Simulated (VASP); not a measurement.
# MoSe2 (P6_3/mmc) in VASP: a series of runs

Aim: see how the results for MoSe2 move with the level of theory and the settings. Levels: r2SCAN, PBE+D4. Tasks: single point, relaxation of cell and atoms.

All numbers are computed with VASP 6.6.1; they aren't measurements. Logs are shortened: lines on timing, memory, paths and dates and some standing lists are left out, and cuts for length are marked.

## Step 1: The cell of the first run

Symmetry: P6_3/mmc, No. 194, hexagonal system. The conventional cell has a = 3.305 Å, b = 3.305 Å, c = 13.093 Å, α = 90.00°, β = 90.00°, γ = 120.00°. Within 3.4 Å of Mo (site symmetry -6m2) lie 6 Se at 2.53 Å and 6 Mo at 3.31 Å. Within 3.4 Å of Se (site symmetry 3m) lie 3 Mo at 2.53 Å and 7 Se at 3.31 Å.

## Step 2: Single point, r2SCAN

Contents of POSCAR:

```
MoSe2
1.0
    3.3053426452      0.0000000000      0.0000000000
   -1.6526713226      2.8625106990      0.0000000000
    0.0000000000      0.0000000000     13.0933673196
Mo Se
2 4
Direct
    0.3333333333      0.6666666667      0.2500000000
    0.6666666667      0.3333333333      0.7500000000
    0.3333333333      0.6666666667      0.6234185171
    0.6666666667      0.3333333333      0.1234185171
    0.3333333333      0.6666666667      0.8765814829
    0.6666666667      0.3333333333      0.3765814829
```

Contents of INCAR.step1:

```
PREC     = Accurate       # precision mode
ENCUT    = 550            # plane-wave cutoff, eV
ISMEAR   = 0              # smearing method
SIGMA    = 0.01           # smearing width, eV
LREAL    = False          # projectors in reciprocal space
LASPH    = True           # aspherical terms in the spheres
NELM     = 120            # most SCF steps
NBANDS   = 35             # bands
GGA      = PE             # functional
ALGO     = Normal         # electronic algorithm
EDIFF    = 1E-5           # SCF threshold, eV
LWAVE    = True           # write WAVECAR
LCHARG   = False          # write CHGCAR
GGA_COMPAT= False
```

Contents of INCAR.step2:

```
PREC     = Accurate       # precision mode
ENCUT    = 550            # plane-wave cutoff, eV
EDIFF    = 1E-6           # SCF threshold, eV
ISMEAR   = 0              # smearing method
SIGMA    = 0.01           # smearing width, eV
LREAL    = False          # projectors in reciprocal space
LASPH    = True           # aspherical terms in the spheres
NELM     = 120            # most SCF steps
ALGO     = Normal         # electronic algorithm
ISIF     = 2              # what is computed and relaxed
LWAVE    = False          # write WAVECAR
LCHARG   = False          # write CHGCAR
METAGGA  = R2SCAN         # meta-GGA
LMIXTAU  = True         
NBANDS   = 35             # bands
ISTART   = 1            
GGA_COMPAT= False
```

Contents of KPOINTS:

```
regular mesh
0
Gamma
  12 12 2
```

Potentials or basis: VASP PAW PBE potentials, release 64 (Mo_sv, Se).

The run is started by

```bash
cat potpaw_PBE.64/Mo_sv/POTCAR potpaw_PBE.64/Se/POTCAR > POTCAR
cp INCAR.step1 INCAR
mpirun -np 1 vasp_std > vasp.out
cp INCAR.step2 INCAR
mpirun -np 1 vasp_std > vasp.out
```

OUTCAR:

```text
PREC = Accurate
   ENCUT = 550
   EDIFF = 1E-6
   ISMEAR = 0
   LREAL = False
   LASPH = True
   NELM = 120
   ISIF = 2
   METAGGA = R2SCAN
   ISTART = 1

 ion  position               nearest neighbor table
   1  0.333  0.667  0.250-   4 2.53   6 2.53   4 2.53   6 2.53   4 2.53   6 2.53
   2  0.667  0.333  0.750-   3 2.53   5 2.53   3 2.53   5 2.53   3 2.53   5 2.53
   3  0.333  0.667  0.623-   2 2.53   2 2.53   2 2.53
   4  0.667  0.333  0.123-   1 2.53   1 2.53   1 2.53
   5  0.333  0.667  0.877-   2 2.53   2 2.53   2 2.53
   6  0.667  0.333  0.377-   1 2.53   1 2.53   1 2.53

  LATTYP: Found a hexagonal cell.
 ALAT       =     3.3053426452
 C/A-ratio  =     3.9612738300

  Lattice vectors:

 A1 = (   3.3053426452,   0.0000000000,   0.0000000000)
 A2 = (  -1.6526713226,   2.8625106990,   0.0000000000)
 A3 = (   0.0000000000,   0.0000000000,  13.0933673196)

Analysis of symmetry for initial positions (statically):
=====================================================================
 Subroutine PRICEL returns:
 Original cell was already a primitive cell.

 Routine SETGRP: Setting up the symmetry group for a
 hexagonal supercell.

 Subroutine GETGRP returns: Found 24 space group operations
 (whereof 12 operations were pure point group operations)
 out of a pool of 24 trial point group operations.

The static configuration has the point symmetry D_3d.
 The point group associated with its full space group is D_6h.

Analysis of symmetry for dynamics (positions and initial velocities):
=====================================================================
 Subroutine PRICEL returns:
 Original cell was already a primitive cell.

 Routine SETGRP: Setting up the symmetry group for a
 hexagonal supercell.

 Subroutine GETGRP returns: Found 24 space group operations
 (whereof 12 operations were pure point group operations)
 out of a pool of 24 trial point group operations.

The dynamic configuration has the point symmetry D_3d.
 The point group associated with its full space group is D_6h.

 Subroutine INISYM returns: Found 24 space group operations
 (whereof 12 operations are pure point group operations),
 and found     1 'primitive' translations

----------------------------------------------------------------------------------------

                                     Primitive cell

  volume of cell :     123.8839

[... 97 lines left out ...]
   LREAL  =      F    real-space projection
   EDIFFG = 0.1E-04   stopping-criterion for IOM
   NSW    =      0    number of steps for IOM
   IBRION =     -1    ionic relax: 0-MD 1-quasi-New 2-CG
   NFREE  =      0    steps in history (QN), initial steepest desc. (CG)
   ISIF   =      2    stress and relaxation
   ISYM   =      2    0-nonsym 1-usesym 2-fastsym
   POTIM  = 0.5000    time-step for ionic-motion
   TEBEG  =    0.0;   TEEND  =   0.0 temperature during run
   PSTRESS=    0.0 pullay stress
   NELECT =      52.0000    total number of electrons
   NUPDOWN=      -1.0000    fix difference up-down
   EMIN   =  10.00;   EMAX   =-10.00  energy-range for DOS
   EFERMI =   0.00;   METHOD = LEGACY
   ISMEAR =     0;   SIGMA  =   0.01  broadening in eV -4-tet -1-fermi 0-gaus
   EFERMI_NEDOS =   21; number of points for ismear=-14 and -15
   IALGO  =     38    algorithm
   IMIX   =      4    mixing-type and parameters
     AMIX     =   0.40;   BMIX     =  1.00
     AMIX_MAG =   1.60;   BMIX_MAG =  1.00
  volume/ion in A,a.u.               =      20.65       139.33
  Fermi-wavevector in a.u.,A,eV,Ry     =   1.225757  2.316344 20.442476  1.502480
  Thomas-Fermi vector in A             =   2.360783
   LORBIT       =      0    0 simple, 1 ext, 2 COOP (PROOUT), +10 PAW based schemes
   METAGGA = R2SCAN    functional components
   LHFCALC =     F    Hartree Fock is set to
   AEXX    =    0.0000 exact exchange contribution
   IVDW    =     0    specifies the selected vdW correction
   LEPSILON=     F    determine dielectric tensor
   LRPA    =     F    only Hartree local field effects (RPA)
 non-spin polarized calculation
 Gauss-broadening in eV      SIGMA  =   0.01
  energy-cutoff  :      550.00
  volume of cell :      123.88
 maximum number of plane-waves:      3650
 NGX is ok and might be reduce to    28

 number of electron      52.0000000 magnetization

 Free energy of the ion-electron system (eV)
  ---------------------------------------------------
  ext. energy  EPLUGINS =         0.00000000
  ---------------------------------------------------
  free energy    TOTEN  =      -113.86984026 eV

  energy without entropy =     -113.86984026  energy(sigma->0) =     -113.86984026

 E-fermi :   6.2199     XC(G=0): -11.1562

 val. band max:        6.0135878448   @ k =   0.0000   0.0000   0.0000
 cond. band min:       7.0430970815   @ k =   0.1667   0.1667   0.0000
 fundamental gap:      1.0295092367
 Fermi energy:         6.2199029411

 k-point     1 :       0.0000    0.0000    0.0000
  band No.  band energies     occupation
      1     -57.1570      2.00000
      2     -57.1570      2.00000
      3     -30.5827      2.00000
      4     -30.5827      2.00000
      5     -30.4117      2.00000
      6     -30.4117      2.00000
[... 901 lines left out ...]
     34       9.7070      0.00000
     35      12.9256      0.00000

 [... further k-points ...]

------------------------ aborting loop because EDIFF is reached ----------------------------------------

  FORCE on cell =-STRESS in cart. coord.  units (eV):
  Direction    XX          YY          ZZ          XY          YZ          ZX
  --------------------------------------------------------------------------------------
  -------------------------------------------------------------------------------------
  Total        1.1560145      1.1560145      1.1162131      0.0000000      0.0000000      0.0000000
  in kB       14.9506092     14.9506092     14.4358630      0.0000000      0.0000000      0.0000000
  external PRESSURE =      14.7790272 kB  Pullay stress =       0.0000000 kB

 VOLUME and BASIS-vectors are now :
 -----------------------------------------------------------------------------
  energy-cutoff  :      550.00
  volume of cell :      123.88
      direct lattice vectors                 reciprocal lattice vectors
     3.305342645  0.000000000  0.000000000     0.302540495  0.174671836  0.000000000
    -1.652671323  2.862510699  0.000000000     0.000000000  0.349343672  0.000000000
     0.000000000  0.000000000 13.093367320     0.000000000  0.000000000  0.076374547

 POSITION                                       TOTAL-FORCE (eV/Angst)
 -----------------------------------------------------------------------------------
     -0.00000      1.90834      3.27334        -0.000000      0.000000      0.000000
      1.65267      0.95417      9.82003         0.000000     -0.000000      0.000000
     -0.00000      1.90834      8.16265        -0.000000      0.000000      0.005496
      1.65267      0.95417      1.61596        -0.000000      0.000000      0.005496
     -0.00000      1.90834     11.47740         0.000000     -0.000000     -0.005496
      1.65267      0.95417      4.93072         0.000000      0.000000     -0.005496
 -----------------------------------------------------------------------------------
    total drift:                               -0.000000      0.000000     -0.000000

  FREE ENERGIE OF THE ION-ELECTRON SYSTEM (eV)
  ---------------------------------------------------
  free  energy   TOTEN  =      -113.8698402560 eV

  energy  without entropy=     -113.8698402560  energy(sigma->0) =     -113.86984026
```

OSZICAR.step1:

```text
N       E                     dE             d eps       ncg     rms          rms(c)
DAV:   1     0.441770245982E+03    0.44177E+03   -0.29345E+04  2964   0.144E+03
DAV:   2    -0.184558553708E+02   -0.46023E+03   -0.44527E+03  3230   0.355E+02
DAV:   3    -0.414567967537E+02   -0.23001E+02   -0.22516E+02  3209   0.704E+01
DAV:   4    -0.418836401505E+02   -0.42684E+00   -0.42506E+00  3102   0.939E+00
DAV:   5    -0.418885265111E+02   -0.48864E-02   -0.48841E-02  3087   0.102E+00    0.249E+01
DAV:   6    -0.406553327587E+02    0.12332E+01   -0.87700E+00  2852   0.185E+01    0.739E+00
DAV:   7    -0.402675664992E+02    0.38777E+00   -0.55973E+00  2799   0.131E+01    0.649E+00
DAV:   8    -0.399032803502E+02    0.36429E+00   -0.72747E-01  2833   0.552E+00    0.185E+00
DAV:   9    -0.399068128001E+02   -0.35324E-02   -0.12123E-01  2985   0.168E+00    0.995E-01
DAV:  10    -0.399023598673E+02    0.44529E-02   -0.17301E-02  2836   0.857E-01    0.162E-01
DAV:  11    -0.399026406505E+02   -0.28078E-03   -0.10630E-03  3098   0.164E-01    0.472E-02
DAV:  12    -0.399026681736E+02   -0.27523E-04   -0.11750E-04  3083   0.613E-02    0.155E-02
DAV:  13    -0.399026891749E+02   -0.21001E-04   -0.56970E-05  2559   0.374E-02    0.190E-02
DAV:  14    -0.399026898625E+02   -0.68759E-06   -0.66529E-06  1676   0.155E-02
   1 F= -.39902690E+02 E0= -.39902690E+02  d E =0.000000E+00
```

Wall time 17 min (1 thread of Oxide Virtual Turin-like, shared host); peak memory 0.35 GiB.

What came out:

- Free energy: -113.8698 eV
- Pressure: 1.5 GPa
- Largest force: 0.005 eV/Å
- Band gap on the k mesh: 1.03 eV (least direct gap 1.50 eV)

Forces in eV/Å, atoms in the order of the input:
```
Mo   0.000  0.000  0.000
Mo   0.000  0.000  0.000
Se   0.000  0.000  0.005
Se   0.000  0.000  0.005
Se   0.000  0.000 -0.005
Se   0.000  0.000 -0.005
```

Levels at points of the mesh, in eV from the valence-band top:
| k point | band 23 | band 24 | band 25 | band 26 | band 27 | band 28 | band 29 | band 30 |
| --- | --- | --- | --- | --- | --- | --- | --- | --- |
| (0.00, 0.00, 0.00) | -1.66 | -1.02 | -0.98 | 0.00 | 2.58 | 2.58 | 2.63 | 2.63 |
| (0.50, 0.00, 0.00) | -1.31 | -1.19 | -1.11 | -1.11 | 1.60 | 1.64 | 1.93 | 2.20 |
| (0.00, 0.00, 0.50) | -1.68 | -1.68 | -0.21 | -0.21 | 2.59 | 2.59 | 2.59 | 2.59 |
| (0.50, 0.00, 0.50) | -1.21 | -1.21 | -1.14 | -1.14 | 1.62 | 1.62 | 2.07 | 2.07 |

Caveat: the PAW data sets were made with another functional, which shifts forces and pressure a little.

[end of part 1 of 2]
